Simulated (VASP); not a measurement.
# Cr: single point with PBE

Crystal: Cr.

```
Cr
1.0
     3.86794    0.00000    0.00000
     0.00000    3.86794    0.00053
     0.00000    1.93417    1.46233
Cr
2
Direct
  0.50000 0.50000 0.00000
  0.00000 0.00000 0.00000
```

| Quantity | Value |
| --- | --- |
| Program | VASP 6.6.1 |
| Task | single point |
| Functional | PBE |
| Potentials or basis | VASP PAW PBE potentials, release 64 (Cr_pv) |
| Cutoff | 520 eV |
| k mesh | 9 × 9 × 23 |
| Occupations | gaussian, width 0.1 eV |
| Spin | no spin polarisation |

The pressure is 16.3 GPa. The band gap on the k mesh is zero (band 12 reaches 13.43 eV, above the bottom of band 13 at 10.98 eV).

Stress tensor (GPa, compression positive):
```
24.72  0.00  0.00
 0.00 24.58 -0.02
 0.00 -0.02 -0.29
```

Levels at points of the mesh, in eV from the Fermi level:
```tsv
k point	band 9	band 10	band 11	band 12	band 13	band 14	band 15	band 16
(0.00, 0.00, 0.00)	-3.11	-1.16	-1.16	-0.60	0.86	1.46	1.61	1.69
```

Run time: 7.7 min on 1 thread of Intel Xeon 6975P-C, on a shared host, peak memory 0.41 GiB.

Caveat: the run has no spin polarisation. Spin polarisation is off, so any magnetic state and its effect on volume and gap are missing.
